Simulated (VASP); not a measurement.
# La3Hf (Pm-3m) in VASP: a series of runs

La3Hf is run at these levels: PBE; tasks: single point, relaxation of cell and atoms.

All numbers are computed with VASP 6.6.1; they aren't measurements. Logs are shortened: lines on timing, memory, paths and dates and some standing lists are left out, and cuts for length are marked.

## (1) The cell of the first run

It takes space group Pm-3m (No. 221, cubic). The conventional cell has a = 5.906 Å, b = 5.906 Å, c = 5.906 Å, α = 90.00°, β = 90.00°, γ = 90.00°. Hf (site symmetry m-3m) has 6 La at 2.95 Å within 3.9 Å. Within 3.9 Å of La (site symmetry 4/mmm) lie 2 Hf at 2.95 Å.

## (2) Single point, PBE

File INCAR:

```
PREC = Accurate
ENCUT = 500
EDIFF = 1E-6
ISMEAR = 1
SIGMA = 0.1
LREAL = False
LASPH = True
NELM = 200
ALGO = Normal
ISIF = 2
LWAVE = False
LCHARG = False
GGA = PE
NBANDS = 30
GGA_COMPAT = False
LMAXMIX = 6
```

File KPOINTS:

```
regular mesh
0
Gamma
  5 5 5
```

File POSCAR:

```
La3Hf
1.0
    5.9057342462      0.0000000000      0.0000000000
    0.0000000000      5.9057342462      0.0000000000
    0.0000000000      0.0000000000      5.9057342462
Hf La
1 3
Direct
    0.0000000000      0.0000000000      0.0000000000
    0.5000000000      0.0000000000      0.0000000000
    0.0000000000      0.0000000000      0.5000000000
    0.0000000000      0.5000000000      0.0000000000
```

Potentials or basis: VASP PAW PBE potentials, release 64 (Hf_pv, La).

Command:

```console
> cat potpaw_PBE.64/Hf_pv/POTCAR potpaw_PBE.64/La/POTCAR > POTCAR
> mpirun -np 1 vasp_std > vasp.out
```

OUTCAR:

```text
PREC = Accurate
   ENCUT = 500
   EDIFF = 1E-6
   ISMEAR = 1
   LREAL = False
   LASPH = True
   NELM = 200
   ISIF = 2
   GGA = PE

 ion  position               nearest neighbor table
   1  0.000  0.000  0.000-   2 2.95   3 2.95   4 2.95   3 2.95   4 2.95   2 2.95
   2  0.500  0.000  0.000-   1 2.95   1 2.95
   3  0.000  0.000  0.500-   1 2.95   1 2.95
   4  0.000  0.500  0.000-   1 2.95   1 2.95

  LATTYP: Found a simple cubic cell.
 ALAT       =     5.9057342462

  Lattice vectors:

 A1 = (   5.9057342462,   0.0000000000,   0.0000000000)
 A2 = (   0.0000000000,   5.9057342462,   0.0000000000)
 A3 = (   0.0000000000,   0.0000000000,   5.9057342462)

Analysis of symmetry for initial positions (statically):
=====================================================================
 Subroutine PRICEL returns:
 Original cell was already a primitive cell.

 Routine SETGRP: Setting up the symmetry group for a
 simple cubic supercell.

 Subroutine GETGRP returns: Found 48 space group operations
 (whereof 48 operations were pure point group operations)
 out of a pool of 48 trial point group operations.

The static configuration has the point symmetry O_h .

Analysis of symmetry for dynamics (positions and initial velocities):
=====================================================================
 Subroutine PRICEL returns:
 Original cell was already a primitive cell.

 Routine SETGRP: Setting up the symmetry group for a
 simple cubic supercell.

 Subroutine GETGRP returns: Found 48 space group operations
 (whereof 48 operations were pure point group operations)
 out of a pool of 48 trial point group operations.

The dynamic configuration has the point symmetry O_h .

 Subroutine INISYM returns: Found 48 space group operations
 (whereof 48 operations are pure point group operations),
 and found     1 'primitive' translations

----------------------------------------------------------------------------------------

                                     Primitive cell

  volume of cell :     205.9784

  direct lattice vectors                    reciprocal lattice vectors
     5.905734246  0.000000000  0.000000000     0.169326956  0.000000000  0.000000000
     0.000000000  5.905734246  0.000000000     0.000000000  0.169326956  0.000000000
     0.000000000  0.000000000  5.905734246     0.000000000  0.000000000  0.169326956

  length of vectors
     5.905734246  5.905734246  5.905734246     0.169326956  0.169326956  0.169326956

  position of ions in fractional coordinates (direct lattice)
     0.000000000  0.000000000  0.000000000
     0.500000000  0.000000000  0.000000000
     0.000000000  0.000000000  0.500000000
     0.000000000  0.500000000  0.000000000

  ion indices of the primitive-cell ions
   primitive index   ion index
                 1           1
                 2           2
                 3           3
                 4           4

----------------------------------------------------------------------------------------

 KPOINTS: regular mesh

Automatic generation of k-mesh.
 Grid dimensions read from file:
 generate k-points for:    5    5    5

 Generating k-lattice:

  Cartesian coordinates                     Fractional coordinates (reciprocal lattice)
     0.033865391  0.000000000  0.000000000     0.200000000  0.000000000  0.000000000
     0.000000000  0.033865391  0.000000000     0.000000000  0.200000000  0.000000000
     0.000000000  0.000000000  0.033865391     0.000000000  0.000000000  0.200000000

  Length of vectors
     0.033865391  0.033865391  0.033865391

  Shift w.r.t. Gamma in fractional coordinates (k-lattice)
     0.000000000  0.000000000  0.000000000

 Subroutine IBZKPT returns following result:
 ===========================================

 Found     10 irreducible k-points:

 Following reciprocal coordinates:
            Coordinates               Weight
  0.000000  0.000000  0.000000      1.000000
  0.200000  0.000000  0.000000      6.000000
  0.400000  0.000000  0.000000      6.000000
  0.200000  0.200000  0.000000     12.000000
  0.400000  0.200000  0.000000     24.000000
  0.400000  0.400000  0.000000     12.000000
  0.200000  0.200000  0.200000      8.000000
  0.400000  0.200000  0.200000     24.000000
  0.400000  0.400000  0.200000     24.000000
  0.400000  0.400000  0.400000      8.000000
   k-points           NKPTS =     10   k-points in BZ     NKDIM =     10   number of bands    NBANDS=     30
   number of dos      NEDOS =    301   number of ions     NIONS =      4
   total plane-waves  NPLWV = 110592
   dimension x,y,z NGX =    48 NGY =   48 NGZ =   48
   dimension x,y,z NGXF=    96 NGYF=   96 NGZF=   96
   ions per type =               1   3
   NGX,Y,Z   is equivalent  to a cutoff of  13.51, 13.51, 13.51 a.u.
   NGXF,Y,Z  is equivalent  to a cutoff of  27.02, 27.02, 27.02 a.u.
 SYSTEM =  unknown system
   PREC   = accura    normal or accurate (medium, high low for compatibility)
   ISTART =      0    job   : 0-new  1-cont  2-samecut
   ICHARG =      2    charge: 1-file 2-atom 10-const
   ISPIN  =      1    spin polarized calculation?
   LNONCOLLINEAR =      F non collinear calculations
   LSORBIT =      F    spin-orbit coupling
   LASPH  =      T    aspherical Exc in radial PAW
   ENCUT  =  500.0 eV  36.75 Ry    6.06 a.u.  10.77 10.77 10.77*2*pi/ulx,y,z
   NELM   =    200;   NELMIN=  2; NELMDL= -5     # of ELM steps
   EDIFF  = 0.1E-05   stopping-criterion for ELM
   LREAL  =      F    real-space projection
   EDIFFG = 0.1E-04   stopping-criterion for IOM
   NSW    =      0    number of steps for IOM
   IBRION =     -1    ionic relax: 0-MD 1-quasi-New 2-CG
   NFREE  =      0    steps in history (QN), initial steepest desc. (CG)
   ISIF   =      2    stress and relaxation
   ISYM   =      2    0-nonsym 1-usesym 2-fastsym
   POTIM  = 0.5000    time-step for ionic-motion
   TEBEG  =    0.0;   TEEND  =   0.0 temperature during run
   PSTRESS=    0.0 pullay stress
   NELECT =      43.0000    total number of electrons
   NUPDOWN=      -1.0000    fix difference up-down
   EMIN   =  10.00;   EMAX   =-10.00  energy-range for DOS
   EFERMI =   0.00;   METHOD = LEGACY
   ISMEAR =     1;   SIGMA  =   0.10  broadening in eV -4-tet -1-fermi 0-gaus
   EFERMI_NEDOS =   21; number of points for ismear=-14 and -15
   IALGO  =     38    algorithm
   IMIX   =      4    mixing-type and parameters
     AMIX     =   0.40;   BMIX     =  1.00
     AMIX_MAG =   1.60;   BMIX_MAG =  1.00
  volume/ion in A,a.u.               =      51.49       347.50
  Fermi-wavevector in a.u.,A,eV,Ry     =   0.971159  1.835225 12.832337  0.943150
  Thomas-Fermi vector in A             =   2.101353
   LORBIT       =      0    0 simple, 1 ext, 2 COOP (PROOUT), +10 PAW based schemes
   GGA     = PE    functional components
   LHFCALC =     F    Hartree Fock is set to
   AEXX    =    0.0000 exact exchange contribution
   IVDW    =     0    specifies the selected vdW correction
   LEPSILON=     F    determine dielectric tensor
   LRPA    =     F    only Hartree local field effects (RPA)
 non-spin polarized calculation
 Methfessel and Paxton  Order N= 1 SIGMA  =   0.10
  energy-cutoff  :      500.00
  volume of cell :      205.98
 maximum number of plane-waves:      5262
 NGX is ok and might be reduce to    48

 number of electron      43.0000003 magnetization

 Free energy of the ion-electron system (eV)
  ---------------------------------------------------
  ext. energy  EPLUGINS =         0.00000000
  ---------------------------------------------------
  free energy    TOTEN  =       -21.02182589 eV

  energy without entropy =      -21.01798573  energy(sigma->0) =      -21.02054584

 E-fermi :   3.6140     XC(G=0):  -7.7732

 val. band max:        3.5808982454   @ k =   0.4000   0.2000   0.2000
 cond. band min:       3.6525874731   @ k =   0.4000   0.4000   0.4000
 fundamental gap:      0.0716892277
 Fermi energy:         3.6139674255

 k-point     1 :       0.0000    0.0000    0.0000
  band No.  band energies     occupation
      1     -29.3488      2.00000
      2     -29.2988      2.00000
      3     -29.2988      2.00000
      4     -26.2451      2.00000
      5     -26.2451      2.00000
      6     -26.2451      2.00000
[... 22 lines left out ...]
     29       5.3672     -0.00000
     30       5.3687     -0.00000

 k-point     2 :       0.2000    0.0000    0.0000
  band No.  band energies     occupation
      1     -29.3490      2.00000
      2     -29.3108      2.00000
      3     -29.2988      2.00000
      4     -26.2450      2.00000
      5     -26.2450      2.00000
      6     -26.2193      2.00000
[... 22 lines left out ...]
     29       5.3598     -0.00000
     30       5.3659     -0.00000

 k-point     3 :       0.4000    0.0000    0.0000
  band No.  band energies     occupation
      1     -29.3500      2.00000
      2     -29.3292      2.00000
      3     -29.2987      2.00000
      4     -26.2449      2.00000
      5     -26.2449      2.00000
      6     -26.1778      2.00000
[... 22 lines left out ...]
     29       5.1862     -0.00000
     30       5.3128     -0.00000

 k-point     4 :       0.2000    0.2000    0.0000
  band No.  band energies     occupation
      1     -29.3492      2.00000
      2     -29.3169      2.00000
      3     -29.3047      2.00000
      4     -26.2449      2.00000
      5     -26.2194      2.00000
      6     -26.2191      2.00000
[... 154 lines left out ...]
     29       5.2906     -0.00000
     30       5.3160     -0.00000

 k-point     9 :       0.4000    0.4000    0.2000
  band No.  band energies     occupation
      1     -29.3500      2.00000
      2     -29.3454      2.00000
      3     -29.3260      2.00000
      4     -26.2189      2.00000
      5     -26.1776      2.00000
      6     -26.1774      2.00000
[... 22 lines left out ...]
     29       5.1451     -0.00000
     30       5.2293     -0.00000

 k-point    10 :       0.4000    0.4000    0.4000
  band No.  band energies     occupation
      1     -29.3500      2.00000
      2     -29.3454      2.00000
      3     -29.3454      2.00000
      4     -26.1775      2.00000
      5     -26.1773      2.00000
      6     -26.1773      2.00000
[... 22 lines left out ...]
     29       4.9703     -0.00000
     30       5.2509     -0.00000

------------------------ aborting loop because EDIFF is reached ----------------------------------------

  FORCE on cell =-STRESS in cart. coord.  units (eV):
  Direction    XX          YY          ZZ          XY          YZ          ZX
  --------------------------------------------------------------------------------------
  -------------------------------------------------------------------------------------
  Total        0.0707441      0.0707441      0.0707441     -0.0000000     -0.0000000      0.0000000
  in kB        0.5502738      0.5502738      0.5502738     -0.0000000     -0.0000000      0.0000000
  external PRESSURE =       0.5502738 kB  Pullay stress =       0.0000000 kB

 VOLUME and BASIS-vectors are now :
 -----------------------------------------------------------------------------
  energy-cutoff  :      500.00
  volume of cell :      205.98
      direct lattice vectors                 reciprocal lattice vectors
     5.905734246  0.000000000  0.000000000     0.169326956  0.000000000  0.000000000
     0.000000000  5.905734246  0.000000000     0.000000000  0.169326956  0.000000000
     0.000000000  0.000000000  5.905734246     0.000000000  0.000000000  0.169326956

 POSITION                                       TOTAL-FORCE (eV/Angst)
 -----------------------------------------------------------------------------------
      0.00000      0.00000      0.00000         0.000000      0.000000      0.000000
      2.95287      0.00000      0.00000         0.000000      0.000000      0.000000
      0.00000      0.00000      2.95287         0.000000      0.000000      0.000000
      0.00000      2.95287      0.00000         0.000000      0.000000      0.000000
 -----------------------------------------------------------------------------------
    total drift:                                0.000000      0.000000      0.000000

  FREE ENERGIE OF THE ION-ELECTRON SYSTEM (eV)
  ---------------------------------------------------
  free  energy   TOTEN  =       -21.0218258869 eV

  energy  without entropy=      -21.0179857325  energy(sigma->0) =      -21.02054584
```

It took 60 s on 1 thread of Intel Xeon 8481C, shared host; peak memory 0.35 GiB.

Results:

| Property | Result |
| --- | --- |
| Free energy | -21.0218 eV |
| Pressure | 0.1 GPa |
| Band gap on the k mesh | zero (an odd number of electrons rules out a gap without spin polarisation) |

Levels at points of the mesh, in eV from the Fermi level:
```
           k point  band 18  band 19  band 20  band 21  band 22  band 23  band 24  band 25  band 26  band 27
(0.00, 0.00, 0.00)    -1.63    -1.63    -1.17    -0.55    -0.55     0.10     0.10     1.60     1.60     1.60
```

Caveat: spin-orbit coupling is left out, which moves the levels of the heavy elements.

## (3) Relaxation of cell and atoms, PBE

This run uses another cell than the first one, of 41.82 Å³/atom.

File INCAR:

```
ALGO = Normal
EDIFF = 1E-7
EDIFFG = -0.01
ENCUT = 500
GGA = PE
GGA_COMPAT = False
IBRION = 2
ISIF = 3
ISMEAR = 1
LASPH = True
LCHARG = False
LMAXMIX = 6
LREAL = False
LWAVE = False
NELM = 200
NELMIN = 4
NSW = 80
PREC = Accurate
SIGMA = 0.1
```

File KPOINTS:

```
k-points
0
Gamma
  5 5 5
```

File POSCAR:

```
La3Hf
1.0
    5.5100000000      0.0000000000      0.0000000000
    0.0000000000      5.5100000000      0.0000000000
    0.0000000000      0.0000000000      5.5100000000
Hf La
1 3
Direct
    0.0000000000      0.0000000000      0.0000000000
    0.5000000000      0.0000000000      0.0000000000
    0.0000000000      0.0000000000      0.5000000000
    0.0000000000      0.5000000000      0.0000000000
```

Potentials or basis: VASP PAW PBE potentials, release 64 (Hf_pv, La).

Command:

```console
> cat potpaw_PBE.64/Hf_pv/POTCAR potpaw_PBE.64/La/POTCAR > POTCAR
> mpirun -np 1 vasp_std > vasp.out
```

Run time: 6.5 min. Hardware: 1 thread of Intel Xeon 8481C, shared host; peak memory 0.28 GiB.

It converged, with:

```
Free energy                           : -21.0148 eV
Relaxed volume                        : 51.56 Å³/atom
Relaxed cell                          : a = 5.908 Å, b = 5.908 Å, c = 5.908 Å, α = 90.00°, β = 90.00°, γ = 90.00°
Space group after relaxing (to 0.1 Å) : Pm-3m (No. 221)
Energy gained by relaxing             : 180.1 meV/atom
Ionic steps                           : 3
Pressure after relaxing               : 0.0 GPa
Band gap on the k mesh                : zero (an odd number of electrons rules out a gap without spin polarisation)
```

Step by step:
| step | energy change (eV) | largest force (eV/Å) | pressure (GPa) | volume (Å³) |
| --- | --- | --- | --- | --- |
| 1 | 0.0000 | 0.0000 | 6.96 | 167.28 |
| 2 | -0.6970 | 0.0000 | -0.80 | 215.25 |
| 3 | -0.7204 | 0.0000 | 0.02 | 206.24 |

Final structure:
```
Hf La
1.0
     5.90824    0.00000    0.00000
     0.00000    5.90824    0.00000
     0.00000    0.00000    5.90824
Hf La
1 3
Direct
  0.00000 0.00000 0.00000
  0.50000 0.00000 0.00000
  0.00000 0.00000 0.50000
  0.00000 0.50000 0.00000
```

Levels at points of the mesh, in eV from the Fermi level:
```csv
k point,band 19,band 20,band 21,band 22,band 23,band 24,band 25
"(0.00, 0.00, 0.00)",-1.62,-1.17,-0.55,-0.55,0.10,0.10,1.60
```

Caveat: the volume moved by over 15 % at a fixed basis, so the end points are rough; spin-orbit coupling is left out, which moves the levels of the heavy elements.

## (4) Single point, PBE

This run uses another cell than the first one, of 32.11 Å³/atom.

File INCAR:

```
ALGO = Normal ; EDIFF = 1E-6
ENCUT = 500 ; GGA = PE
GGA_COMPAT = False ; ISIF = 2
ISMEAR = 1 ; LASPH = True
LCHARG = False ; LMAXMIX = 6
LREAL = False ; LWAVE = False
NBANDS = 30 ; NELM = 200
PREC = Accurate ; SIGMA = 0.1
```

KPOINTS is that of step 3.

File POSCAR:

```
La3Hf
1.0
    5.0451968027      0.0000000000      0.0000000000
    0.0000000000      5.0451968027      0.0000000000
    0.0000000000      0.0000000000      5.0451968027
Hf La
1 3
Direct
    0.0000000000      0.0000000000      0.0000000000
    0.0000000000      0.5000000000      0.5000000000
    0.5000000000      0.0000000000      0.5000000000
    0.5000000000      0.5000000000      0.0000000000
```

Command:

```console
> cat potpaw_PBE.64/Hf_pv/POTCAR potpaw_PBE.64/La/POTCAR > POTCAR
> mpirun -np 1 vasp_std > vasp.out
```

Run time: 58 s. Hardware: 1 thread of Intel Xeon 8481C, shared host; peak memory 0.27 GiB.

Results (log left out):

| Property | Result |
| --- | --- |
| Free energy | -23.7998 eV |
| Pressure | 0.0 GPa |
| Band gap on the k mesh | zero (an odd number of electrons rules out a gap without spin polarisation) |

Levels at points of the mesh, in eV from the Fermi level:
```
           k point  band 20  band 21  band 22  band 23  band 24  band 25
(0.00, 0.00, 0.00)    -1.63    -1.63    -1.63     1.39     1.39     1.39
```

Caveat: spin-orbit coupling is left out, which moves the levels of the heavy elements.

[end of part 1 of 2]

The gap in the log of VASP goes by the Fermi energy; the results here count the filled bands.